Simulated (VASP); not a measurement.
ZrO2:

```xyz
12
Lattice="5.1893 0.0000 -0.0117 0.0000 5.2417 0.0000 -0.8918 0.0000 5.3046" Properties=species:S:1:pos:R:3 pbc="T T T"
Zr    3.0541    5.0119    4.1814
Zr    3.5000    2.8507    1.5290
Zr    0.7974    2.3910    3.7639
Zr    1.2433    0.2299    1.1115
O    -0.4215    0.9112    4.5091
O     0.0244    1.7097    1.8568
O     2.8265    1.3458    0.1246
O     1.9169    3.9666    2.5159
O     2.3806    1.2751    2.7770
O     1.4710    3.8960    5.1683
O     4.2731    3.5321    3.4361
O     4.7190    4.3305    0.7838
```

Base run:

```yaml
Program: VASP 6.6.1
Functional: PBE
Potentials_or_basis: VASP PAW PBE potentials, release 64 (Zr_sv, O)
Cutoff: 600 eV
k_mesh: 4 × 4 × 4, shifted
Occupations: fermi-dirac, width 0.01 eV
Spin: no spin polarisation
```

Its results: band gap on the k mesh 3.81 eV (least direct gap 3.83 eV); pressure 0.1 GPa; largest force 0.024 eV/Å.

The run is repeated on the same cell with these changes: functional from PBE to r2SCAN; cutoff from 600 eV to 660 eV; k mesh from 4 × 4 × 4, shifted to 2 × 2 × 2, through Γ. What comes out?

Band gap on the k mesh 4.13 eV (least direct gap 4.19 eV); pressure -3.4 GPa; largest force 0.058 eV/Å.

Several settings changed at once.

Caveats: some runs use coarse meshes; a shifted mesh leaves out Γ, where band edges can lie (at least some runs); the PAW data sets were made with another functional, which shifts forces and pressure a little (at least some runs).

A k mesh can miss the band edges.

Wall time of the runs with 12 atoms in the input: PBE single point, 6.1 min; r2SCAN single point, 10 min. They ran on one MPI rank of virtual AMD Turin. Launch command: `mpirun -np 1 vasp_std > vasp.out`. Each time covers all that its run computed. The hosts were shared, so the times are rough.
